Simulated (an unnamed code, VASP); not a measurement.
**Two plane-wave programs on Zr2CO2**

Contents of INCAR:

```
PREC = Accurate
ENCUT = 520
EDIFF = 1E-6
ISMEAR = 0
SIGMA = 0.04
LREAL = False
LASPH = True
NELM = 120
ALGO = Normal
ISIF = 2
LWAVE = False
LCHARG = False
LDIPOL = True
IDIPOL = 3
DIPOL = 0.5 0.5 0.625
GGA = PS
NBANDS = 28
GGA_COMPAT = False
NELMDL = -8
```

Contents of KPOINTS:

```
regular mesh
0
Gamma
  12 12 1
```

The input POSCAR:

```
Zr2CO2
1.0
    3.2407488453      0.0000000000      0.0000000000
   -1.6203744226      2.8065708274      0.0000000000
    0.0000000000      0.0000000000     26.4000000000
O Zr C
2 2 1
Direct
    0.0000000000      0.0000000000      0.5364146121
    0.3333333333      0.6666666667      0.7125940977
    0.3333333333      0.6666666667      0.5717094276
    0.0000000000      0.0000000000      0.6772834928
    0.6666666667      0.3333333333      0.6245049429
```

Input for the unnamed code:

```yaml
crystal:
  lattice:
    - [3.2407488453, 0.0, 0.0]
    - [-1.6203744226, 2.8065708274, 0.0]
    - [0.0, 0.0, 26.4]
  atoms:
    - { symbol: O, position: [0.0, 0.0, 0.5364146121] }
    - { symbol: Zr, position: [0.3333333333, 0.6666666667, 0.5717094276] }
    - { symbol: C, position: [0.6666666667, 0.3333333333, 0.6245049429] }
    - { symbol: Zr, position: [0.0, 0.0, 0.6772834928] }
    - { symbol: O, position: [0.3333333333, 0.6666666667, 0.7125940977] }
basis:
  ecutwfc: 420
kpoints:
  mp_grid: { grid: [12, 12, 1] }
hamiltonian:
  xc: pbesol
  pseudopotentials: { kind: paw, paw: { folder: soft_1 } }
scf:
  occupations: { method: gaussian, width: 0.04 }
  n_extra_bands: 7
  max_iter: 160
output:
  forces: true
  eigenvalues: true
  write_density: true
  write_potential: true
  elf: true
  volumetric_format: npy
efield:
  axis: 3
  dipole_correction: true
```

Alike in both runs: task single point; functional PBEsol; k mesh 12 × 12 × 1; occupations gaussian, width 0.04 eV; no spin polarisation.

```csv
,VASP,unnamed code
version,VASP 6.6.1,unnamed code
potentials or method,"VASP PAW PBE potentials, release 64 (O, Zr_sv, C)","scalar-relativistic, plane waves, PAW"
plane-wave cutoff (eV),520,420
valence electrons in the cell,40,40
```

VASP gave:

| Quantity | Value |
| --- | --- |
| gap on the k mesh at the Fermi level (eV) | 0.83 |
| least direct gap on the mesh (eV) | 1.81 |
| rms of the force components (eV/Å) | 0.016 |

Which values does the unnamed code return?

gap on the k mesh at the Fermi level (eV): 0.83; least direct gap on the mesh (eV): 1.81; rms of the force components (eV/Å): 0.002.

VASP's potentials were made for PBE, not for PBEsol, and the unnamed code warns of the same on its side. The unnamed code's warnings: xc potential rough in thin density.

Cost of the runs:

|  | unnamed code | VASP |
| --- | --- | --- |
| wall time | 17 s | not given |
| run on | 2 threads | 1 core |
| processor | AMD EPYC 7R43 (Zen 3) | Intel Xeon 8259CL |
| launch command | `dft run input.yaml --threads 2 --pin off --max-ram 5120MiB --backend cpu --events-out ev --progress --plain --runs-dir out` | `mpirun -np 1 vasp_std > vasp.out` |

Each time is that of a single run on a shared host, so it is rough. A run may also have computed things that aren't shown. The unnamed code was a development build.
